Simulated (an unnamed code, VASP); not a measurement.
Two plane-wave programs on BeMoC4

```xyz
6
Lattice="0.0000 2.9051 2.9051 2.9051 0.0000 2.9051 2.9051 2.9051 0.0000" Properties=species:S:1:pos:R:3 pbc="T T T"
Be    1.4525    1.4525    1.4525
Mo    2.9051    2.9051    2.9051
C     3.4668    5.2484    3.4668
C     5.2484    5.2484    5.2484
C     5.2484    3.4668    3.4668
C     3.4668    3.4668    5.2484
```

Change from the starting cell: species swapped into the TmInNi4 type (F-43m, No. 216).

Alike in both runs: task single point; functional PBE; k mesh 6 × 6 × 6; occupations gaussian, width 0.1 eV; collinear spin.

```csv
,VASP,unnamed code
version,VASP 6.6.1,unnamed code
potentials or method,"VASP PAW PBE potentials, release 64 (Be, Mo_sv, C)","scalar-relativistic, plane waves, PAW"
plane-wave cutoff (eV),600,420
valence electrons in the cell,32,32
```

|  | VASP | unnamed code | unnamed code less VASP |
| --- | --- | --- | --- |
| gap on the k mesh at the Fermi level (eV) | none | none | - |
| pressure (GPa) | 0.4 | 0.1 | -0.32 |
| rms of the force components (eV/Å) | 0.045 | 0.003 | -0.0417 |
| net moment per atom (μB) | 0.00 | 0.00 | 0.000 |

Atom by atom the forces differ by 0.042 eV/Å (rms over components). A gap of «none» marks a metal or a gap that the smearing closes. The unnamed code's warnings: seeded moment not kept.

Time and hardware:

- unnamed code: 3.2 s of wall time on 1 thread of an Intel Xeon 6975P-C (Granite Rapids), started by `dft run input.yaml --threads 1 --pin off --max-ram 2560MiB --backend cpu --events-out ev --progress --plain --runs-dir out`.

Each time is that of a single run on a host shared with other jobs, which can slow it. A time includes anything else that the run computed. The unnamed code was a development build.
